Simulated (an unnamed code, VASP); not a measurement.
## Lu4ZrO in VASP and in the unnamed code

```xyz
6
Lattice="0.0000 4.0212 4.0212 4.0212 0.0000 4.0212 4.0212 4.0212 0.0000" Properties=species:S:1:pos:R:3 pbc="T T T"
Lu    3.0150    5.0275    5.0275
Lu    3.0150    3.0150    3.0150
Lu    5.0275    3.0150    5.0275
Lu    5.0275    5.0275    3.0150
Zr    6.0319    6.0319    6.0319
O     0.0000    0.0000    0.0000
```

Change from the starting cell: species swapped into the LaLuAl4 type (F-43m, No. 216).

Alike in both runs: task relaxation of cell and atoms; functional PBE; k mesh 4 × 4 × 4; occupations gaussian, width 0.1 eV; no spin polarisation.

|  | VASP | unnamed code |
| --- | --- | --- |
| version | VASP 6.6.1 | unnamed code |
| potentials or method | VASP PAW PBE potentials, release 64 (Lu, Zr_sv, O), cutoff 600 eV | scalar-relativistic, plane waves, PAW |
| valence electrons in the cell | 118 | 118 |

The unnamed code gave:

```
gap on the k mesh at the Fermi level, each at its own relaxed structure (eV) : none
relaxed volume (Å³/atom)                                                     : 26.88
relaxed cell length with the largest relative difference (Å)                 : 6.110
```

Q: Which values does VASP return?

A: gap on the k mesh at the Fermi level, each at its own relaxed structure (eV): none; relaxed volume (Å³/atom): 27.01; relaxed cell length with the largest relative difference (Å): 6.120.

A gap of «none» marks a metal or a gap that the smearing closes.

Spin-orbit coupling is off throughout. Noted on VASP's run: the volume moved by over 15 %.

Cost of the runs:

|  | VASP | unnamed code |
| --- | --- | --- |
| wall time | not given | 85 s |
| run on | 1 core | 1 thread |
| processor | Intel Xeon Platinum 8259CL (Skylake/Cascade Lake) | Arm Neoverse V1 |
| launch command | `mpirun -np 1 vasp_std > vasp.out` | `dft run input.yaml --threads 1 --pin off --max-ram 2560MiB --backend cpu --events-out ev --progress --plain --runs-dir out` |

Each run was timed once on a host shared with other jobs, which can slow it. The unnamed code's time covers its whole relaxation, of 7 steps. The unnamed code was a development build.
